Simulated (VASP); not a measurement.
Input of a VASP 6.6.1 run:

The input INCAR:

```
SYSTEM = Ba
  PREC = Accurate
  ENCUT = 520
  EDIFF = 1E-7
  ISMEAR = -1
  SIGMA = 0.05
  LREAL = .False.
  LASPH = .True.
  NELM = 80
  ALGO = Normal
  ISIF = 2
  LWAVE = .False.
  LCHARG = .False.
  GGA = RP
  NBANDS = 11
```

Contents of KPOINTS:

```
regular mesh
0
Gamma
  7 7 7
  0 0 0
```

Contents of POSCAR:

```
Ba
1.0
    0.0000000000      3.2698311796      3.2698311796
    3.2698311796      0.0000000000      3.2698311796
    3.2698311796      3.2698311796      0.0000000000
Ba
1
Direct
    0.0000000000      0.0000000000      0.0000000000
```

Potentials or basis: VASP PAW PBE potentials, release 64 (Ba_sv).

Launch:

```bash
$ cat potpaw_PBE.64/Ba_sv/POTCAR > POTCAR
$ mpirun -np 1 vasp_std > vasp.out
```

**Question.** Estimate the pressure.

**Answer.** 0.0 GPa.

Caveat: the PAW data sets were made with another functional, which shifts forces and pressure a little.

The RPBE single point behind this took 8.5 s of wall time on one MPI rank of Intel Xeon 6975P-C (Granite Rapids). The host was shared, so the time is rough.
